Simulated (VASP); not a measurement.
# LuHg3 (Pm-3m) in VASP: single point with PBE

Aim: the single point of LuHg3 with PBE.

Everything below comes from runs of VASP 6.6.1. Logs are shortened: lines on timing, memory, paths and dates and some standing lists are left out, and cuts for length are marked.

## Step 1: The cell of the first run

Symmetry: Pm-3m, No. 221, cubic system. The conventional cell has a = 4.449 Å, b = 4.449 Å, c = 4.449 Å, α = 90.00°, β = 90.00°, γ = 90.00°. Within 4.1 Å of Hg (site symmetry 4/mmm) lie 8 Hg at 3.15 Å and 4 Lu at 3.15 Å. Lu (site symmetry m-3m) has 12 Hg at 3.15 Å within 4.1 Å.

## Step 2: Single point, PBE

POSCAR

```
LuHg3
1.0
    4.4491030000      0.0000000000      0.0000000000
    0.0000000000      4.4491030000      0.0000000000
    0.0000000000      0.0000000000      4.4491030000
Hg Lu
3 1
Direct
    0.0000000000      0.5000000000      0.5000000000
    0.5000000000      0.0000000000      0.5000000000
    0.5000000000      0.5000000000      0.0000000000
    0.0000000000      0.0000000000      0.0000000000
```

INCAR.step1

```
SYSTEM = LuHg3
  PREC = Accurate
  ENCUT = 520
  EDIFF = 1E-6
  ISMEAR = 1
  SIGMA = 0.0443
  LREAL = .False.
  LASPH = .True.
  NELM = 120
  ALGO = Normal
  ISIF = 2
  LWAVE = .False.
  LCHARG = .True.
  GGA = PE
  NBANDS = 38
  GGA_COMPAT = .False.
  NEDOS = 2001
  LORBIT = 11
```

KPOINTS.step1

```
Automatic mesh
0
Gamma
  6 6 6
  0 0 0
```

INCAR.step2

```
SYSTEM = LuHg3
  PREC = Accurate
  ENCUT = 520
  EDIFF = 1E-6
  ISMEAR = -5
  SIGMA = 0.0443
  LREAL = .False.
  LASPH = .True.
  NELM = 120
  ALGO = Normal
  ISIF = 2
  LWAVE = .False.
  LCHARG = .False.
  GGA = PE
  LORBIT = 11
  NBANDS = 38
  NEDOS = 1001
  ICHARG = 11
  GGA_COMPAT = .False.
```

KPOINTS.step2

```
Automatic mesh
0
Gamma
  9 9 9
  0 0 0
```

Potentials or basis: VASP PAW PBE potentials, release 64 (Hg, Lu).

Launch:

```bash
$ cat potpaw_PBE.64/Hg/POTCAR potpaw_PBE.64/Lu/POTCAR > POTCAR
$ cp INCAR.step1 INCAR
$ cp KPOINTS.step1 KPOINTS
$ mpirun -np 1 vasp_std > vasp.out
$ cp INCAR.step2 INCAR
$ cp KPOINTS.step2 KPOINTS
$ mpirun -np 1 vasp_std > vasp.out
```

OUTCAR:

```text
SYSTEM = LuHg3
   PREC = Accurate
   ENCUT = 520
   EDIFF = 1E-6
   ISMEAR = -5
   LREAL = .False.
   LASPH = .True.
   NELM = 120
   ISIF = 2
   GGA = PE
   LORBIT = 11
   ICHARG = 11

 ion  position               nearest neighbor table
   1  0.000  0.500  0.500-   2 3.15   3 3.15   4 3.15   3 3.15   4 3.15   2 3.15   4 3.15   4 3.15
                             2 3.15   3 3.15   3 3.15   2 3.15
   2  0.500  0.000  0.500-   1 3.15   3 3.15   4 3.15   3 3.15   4 3.15   1 3.15   3 3.15   3 3.15
                             1 3.15   4 3.15   4 3.15   1 3.15
   3  0.500  0.500  0.000-   1 3.15   2 3.15   4 3.15   1 3.15   2 3.15   2 3.15   4 3.15   2 3.15
                             1 3.15   4 3.15   1 3.15   4 3.15
   4  0.000  0.000  0.000-   1 3.15   2 3.15   3 3.15   1 3.15   2 3.15   1 3.15   3 3.15   1 3.15
                             2 3.15   3 3.15   2 3.15   3 3.15

  LATTYP: Found a simple cubic cell.
 ALAT       =     4.4491030000

  Lattice vectors:

 A1 = (   4.4491030000,   0.0000000000,   0.0000000000)
 A2 = (   0.0000000000,   4.4491030000,   0.0000000000)
 A3 = (   0.0000000000,   0.0000000000,   4.4491030000)

Analysis of symmetry for initial positions (statically):
=====================================================================
 Subroutine PRICEL returns:
 Original cell was already a primitive cell.

 Routine SETGRP: Setting up the symmetry group for a
 simple cubic supercell.

 Subroutine GETGRP returns: Found 48 space group operations
 (whereof 48 operations were pure point group operations)
 out of a pool of 48 trial point group operations.

The static configuration has the point symmetry O_h .

Analysis of symmetry for dynamics (positions and initial velocities):
=====================================================================
 Subroutine PRICEL returns:
 Original cell was already a primitive cell.

 Routine SETGRP: Setting up the symmetry group for a
 simple cubic supercell.

 Subroutine GETGRP returns: Found 48 space group operations
 (whereof 48 operations were pure point group operations)
 out of a pool of 48 trial point group operations.

The dynamic configuration has the point symmetry O_h .

 Subroutine INISYM returns: Found 48 space group operations
 (whereof 48 operations are pure point group operations),
 and found     1 'primitive' translations

----------------------------------------------------------------------------------------

                                     Primitive cell

  volume of cell :      88.0678

  direct lattice vectors                    reciprocal lattice vectors
     4.449103000  0.000000000  0.000000000     0.224764408  0.000000000  0.000000000
     0.000000000  4.449103000  0.000000000     0.000000000  0.224764408  0.000000000
     0.000000000  0.000000000  4.449103000     0.000000000  0.000000000  0.224764408

  length of vectors
     4.449103000  4.449103000  4.449103000     0.224764408  0.224764408  0.224764408

  position of ions in fractional coordinates (direct lattice)
     0.000000000  0.500000000  0.500000000
     0.500000000  0.000000000  0.500000000
     0.500000000  0.500000000  0.000000000
     0.000000000  0.000000000  0.000000000

  ion indices of the primitive-cell ions
   primitive index   ion index
                 1           1
                 2           2
                 3           3
                 4           4

----------------------------------------------------------------------------------------

 KPOINTS: Automatic mesh

Automatic generation of k-mesh.
 Grid dimensions read from file:
 generate k-points for:    9    9    9

 Generating k-lattice:

  Cartesian coordinates                     Fractional coordinates (reciprocal lattice)
     0.024973823  0.000000000  0.000000000     0.111111111  0.000000000  0.000000000
     0.000000000  0.024973823  0.000000000     0.000000000  0.111111111  0.000000000
     0.000000000  0.000000000  0.024973823     0.000000000  0.000000000  0.111111111

  Length of vectors
     0.024973823  0.024973823  0.024973823

  Shift w.r.t. Gamma in fractional coordinates (k-lattice)
     0.000000000  0.000000000  0.000000000

 TETIRR: Found    353 inequivalent tetrahedra from     4374

 Subroutine IBZKPT returns following result:
 ===========================================

 Found     35 irreducible k-points:

 Following reciprocal coordinates:
            Coordinates               Weight
  0.000000  0.000000  0.000000      1.000000
  0.111111  0.000000  0.000000      6.000000
  0.222222  0.000000  0.000000      6.000000
  0.333333  0.000000  0.000000      6.000000
  0.444444  0.000000  0.000000      6.000000
  0.111111  0.111111  0.000000     12.000000
[... 16 lines left out ...]
  0.333333  0.333333  0.111111     24.000000
  0.444444  0.333333  0.111111     48.000000
 [... further k-points ...]
   k-points           NKPTS =     35   k-points in BZ     NKDIM =     35   number of bands    NBANDS=     38
   number of dos      NEDOS =   1001   number of ions     NIONS =      4
   total plane-waves  NPLWV =  46656
   dimension x,y,z NGX =    36 NGY =   36 NGZ =   36
   dimension x,y,z NGXF=    72 NGYF=   72 NGZF=   72
   ions per type =               3   1
   NGX,Y,Z   is equivalent  to a cutoff of  13.45, 13.45, 13.45 a.u.
   NGXF,Y,Z  is equivalent  to a cutoff of  26.90, 26.90, 26.90 a.u.
 SYSTEM =  LuHg3
   PREC   = accura    normal or accurate (medium, high low for compatibility)
   ISTART =      0    job   : 0-new  1-cont  2-samecut
   ICHARG =     11    charge: 1-file 2-atom 10-const
   ISPIN  =      1    spin polarized calculation?
   LNONCOLLINEAR =      F non collinear calculations
   LSORBIT =      F    spin-orbit coupling
   LASPH  =      T    aspherical Exc in radial PAW
   ENCUT  =  520.0 eV  38.22 Ry    6.18 a.u.   8.27  8.27  8.27*2*pi/ulx,y,z
   NELM   =    120;   NELMIN=  2; NELMDL=  0     # of ELM steps
   EDIFF  = 0.1E-05   stopping-criterion for ELM
   LREAL  =      F    real-space projection
   EDIFFG = 0.1E-04   stopping-criterion for IOM
   NSW    =      0    number of steps for IOM
   IBRION =     -1    ionic relax: 0-MD 1-quasi-New 2-CG
   NFREE  =      0    steps in history (QN), initial steepest desc. (CG)
   ISIF   =      2    stress and relaxation
   ISYM   =      2    0-nonsym 1-usesym 2-fastsym
   POTIM  = 0.5000    time-step for ionic-motion
   TEBEG  =    0.0;   TEEND  =   0.0 temperature during run
   PSTRESS=    0.0 pullay stress
   NELECT =      61.0000    total number of electrons
   NUPDOWN=      -1.0000    fix difference up-down
   EMIN   =  10.00;   EMAX   =-10.00  energy-range for DOS
   EFERMI =   0.00;   METHOD = LEGACY
   ISMEAR =    -5;   SIGMA  =   0.04  broadening in eV -4-tet -1-fermi 0-gaus
   EFERMI_NEDOS =   21; number of points for ismear=-14 and -15
   IALGO  =     38    algorithm
   IMIX   =      4    mixing-type and parameters
     AMIX     =   0.40;   BMIX     =  1.00
     AMIX_MAG =   1.60;   BMIX_MAG =  1.00
  volume/ion in A,a.u.               =      22.02       148.58
  Fermi-wavevector in a.u.,A,eV,Ry     =   1.448479  2.737229 28.546282  2.098093
  Thomas-Fermi vector in A             =   2.566316
   LORBIT       =     11    0 simple, 1 ext, 2 COOP (PROOUT), +10 PAW based schemes
   GGA     = PE    functional components
   LHFCALC =     F    Hartree Fock is set to
   AEXX    =    0.0000 exact exchange contribution
   IVDW    =     0    specifies the selected vdW correction
   LEPSILON=     F    determine dielectric tensor
   LRPA    =     F    only Hartree local field effects (RPA)
 non-spin polarized calculation
 Fermi weights with tetrahedron method with Bloechl corrections
  energy-cutoff  :      520.00
  volume of cell :       88.07
 maximum number of plane-waves:      2395
 NGX is ok and might be reduce to    36

 number of electron      60.9999972 magnetization

 Free energy of the ion-electron system (eV)
  ---------------------------------------------------
  ext. energy  EPLUGINS =         0.00000000
  ---------------------------------------------------
  free energy    TOTEN  =        -5.89421991 eV

  energy without entropy =       -5.89421991  energy(sigma->0) =       -5.89421991

 E-fermi :   3.7740     XC(G=0): -11.5068

 val. band max:        4.0055869553   @ k =   0.2222   0.2222   0.0000
 cond. band min:       3.6493116238   @ k =   0.0000   0.0000   0.0000
 fundamental gap:     -0.3562753315
 Fermi energy:         3.7740068995

 k-point     1 :       0.0000    0.0000    0.0000
  band No.  band energies     occupation
      1     -53.1149      2.00000
      2     -23.7781      2.00000
      3     -23.7781      2.00000
      4     -23.7781      2.00000
      5      -5.7629      2.00000
      6      -4.7021      2.00000
[... 30 lines left out ...]
     37       8.6458      0.00000
     38       8.8079      0.00000

 k-point     2 :       0.1111    0.0000    0.0000
  band No.  band energies     occupation
      1     -53.1148      2.00000
      2     -23.7811      2.00000
      3     -23.7783      2.00000
      4     -23.7783      2.00000
      5      -5.6450      2.00000
      6      -4.6547      2.00000
[... 30 lines left out ...]
     37       8.6829      0.00000
     38       9.2737      0.00000

 k-point     3 :       0.2222    0.0000    0.0000
  band No.  band energies     occupation
      1     -53.1147      2.00000
      2     -23.7887      2.00000
      3     -23.7787      2.00000
      4     -23.7787      2.00000
      5      -5.3058      2.00000
      6      -4.5224      2.00000
[... 30 lines left out ...]
     37       8.6635      0.00000
[... 781 lines left out ...]
 k-point    23 :       0.3333    0.3333    0.1111
  band No.  band energies     occupation
      1     -53.1145      2.00000
      2     -23.7957      2.00000
      3     -23.7932      2.00000
      4     -23.7819      2.00000
      5      -4.4776      2.00000
      6      -4.2069      2.00000
[... 30 lines left out ...]
     37       8.8129      0.00000
     38       9.6048      0.00000

 k-point    24 :       0.4444    0.3333    0.1111
  band No.  band energies     occupation
      1     -53.1144      2.00000
      2     -23.7988      2.00000
      3     -23.7936      2.00000
      4     -23.7821      2.00000
      5      -4.3475      2.00000
      6      -4.1688      2.00000
[... 30 lines left out ...]
     37       9.1769      0.00000
     38      10.0648      0.00000

 [... further k-points ...]

------------------------ aborting loop because EDIFF is reached ----------------------------------------

  FORCE on cell =-STRESS in cart. coord.  units (eV):
  Direction    XX          YY          ZZ          XY          YZ          ZX
  --------------------------------------------------------------------------------------
  -------------------------------------------------------------------------------------
  Total        2.4631712      2.4631712      2.4631712      0.0000000      0.0000000      0.0000000
  in kB       44.8113273     44.8113273     44.8113273      0.0000000      0.0000000      0.0000000
  external PRESSURE =      44.8113273 kB  Pullay stress =       0.0000000 kB

 VOLUME and BASIS-vectors are now :
 -----------------------------------------------------------------------------
  energy-cutoff  :      520.00
  volume of cell :       88.07
      direct lattice vectors                 reciprocal lattice vectors
     4.449103000  0.000000000  0.000000000     0.224764408  0.000000000  0.000000000
     0.000000000  4.449103000  0.000000000     0.000000000  0.224764408  0.000000000
     0.000000000  0.000000000  4.449103000     0.000000000  0.000000000  0.224764408

 POSITION                                       TOTAL-FORCE (eV/Angst)
 -----------------------------------------------------------------------------------
      0.00000      2.22455      2.22455         0.000000      0.000000      0.000000
      2.22455      0.00000      2.22455         0.000000      0.000000      0.000000
      2.22455      2.22455      0.00000         0.000000      0.000000      0.000000
      0.00000      0.00000      0.00000         0.000000      0.000000      0.000000
 -----------------------------------------------------------------------------------
    total drift:                                0.000000      0.000000      0.000000

  FREE ENERGIE OF THE ION-ELECTRON SYSTEM (eV)
  ---------------------------------------------------
  free  energy   TOTEN  =        -5.8942199097 eV

  energy  without entropy=       -5.8942199097  energy(sigma->0) =       -5.89421991

 total charge

# of ion       s       p       d       f       tot
--------------------------------------------------
    1        0.872   0.411   9.278   0.000  10.560
    2        0.872   0.411   9.278   0.000  10.560
    3        0.872   0.411   9.278   0.000  10.560
    4        2.238   6.066   0.775  13.982  23.061
--------------------------------------------------
tot          4.853   7.297  28.609  13.982  54.742
```

Run time: 2.3 min. Hardware: 1 thread of Intel Xeon (Emerald Rapids), shared host; peak memory 0.27 GiB.

What came out:

```yaml
Valence_electrons_inside_the_program's_atomic_spheres: Hg 10.56; Lu 23.06
```

Caveat: spin-orbit coupling is left out, which moves the levels of the heavy elements.
